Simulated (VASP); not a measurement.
Input of a VASP 6.6.1 run:

File INCAR:

```
SYSTEM = FeCo4
ALGO     = Normal         ! electronic algorithm
EDIFF    = 1E-7           ! SCF threshold, eV
EDIFFG   = -0.04          ! ionic threshold
ENCUT    = 600            ! plane-wave cutoff, eV
GGA      = PE             ! functional
GGA_COMPAT= .FALSE.      
IBRION   = 2              ! ionic algorithm
ISIF     = 3              ! what is computed and relaxed
ISMEAR   = 0              ! smearing method
ISPIN    = 2              ! spin polarisation
LASPH    = .TRUE.         ! aspherical terms in the spheres
LCHARG   = .FALSE.        ! write CHGCAR
LMAXMIX  = 4              ! l up to which the mixer works
LORBIT   = 11             ! projections on sites
LREAL    = .FALSE.        ! projectors in reciprocal space
LWAVE    = .FALSE.        ! write WAVECAR
MAGMOM   = 4 3 3 3 3      ! initial moments
NELM     = 200            ! most SCF steps
NELMIN   = 4            
NSW      = 90             ! ionic steps
PREC     = Accurate       ! precision mode
SIGMA    = 0.1            ! smearing width, eV
```

File KPOINTS:

```
k-points
0
G
  6 6 6
  0 0 0
```

The input POSCAR:

```
FeCo4
1.0
   -2.7598642300      2.7598642300      1.7454914000
    2.7598642300     -2.7598642300      1.7454914000
    2.7598642300      2.7598642300     -1.7454914000
Fe Co
1 4
Direct
    0.0000000000      0.0000000000      0.0000000000
    0.8000000000      0.4000000000      0.2000000000
    0.2000000000      0.6000000000      0.8000000000
    0.6000000000      0.8000000000      0.4000000000
    0.4000000000      0.2000000000      0.6000000000
```

Potentials or basis: VASP PAW PBE potentials, release 64 (Fe, Co).

Launch:

```bash
$ cat potpaw_PBE.64/Fe/POTCAR potpaw_PBE.64/Co/POTCAR > POTCAR
$ mpirun -np 1 vasp_std > vasp.out
```

Question: Estimate the space group after relaxing (to 0.1 Å).

Answer: I4/m (No. 87).

Question: Estimate the relaxed cell.

Answer: a = 4.328 Å, b = 4.328 Å, c = 4.328 Å, α = 99.65°, β = 99.65°, γ = 131.67°.

Step by step:
```csv
step,energy change (eV),largest force (eV/Å),pressure (GPa),volume (Å³)
1,0.0000,0.2679,8.68,53.18
2,-0.0032,0.1137,-7.66,57.74
3,-0.0609,0.1781,-0.38,55.41
4,-0.0609,0.1796,-0.23,55.36
5,-0.0653,0.0875,-0.02,55.31
6,-0.0666,0.0358,0.20,55.27
```

Cost: the PBE cell relaxation behind this (5 atoms in its input) took 28 min (wall time) on one MPI rank of virtual AMD Turin. The host was shared with other jobs, which can slow a run.
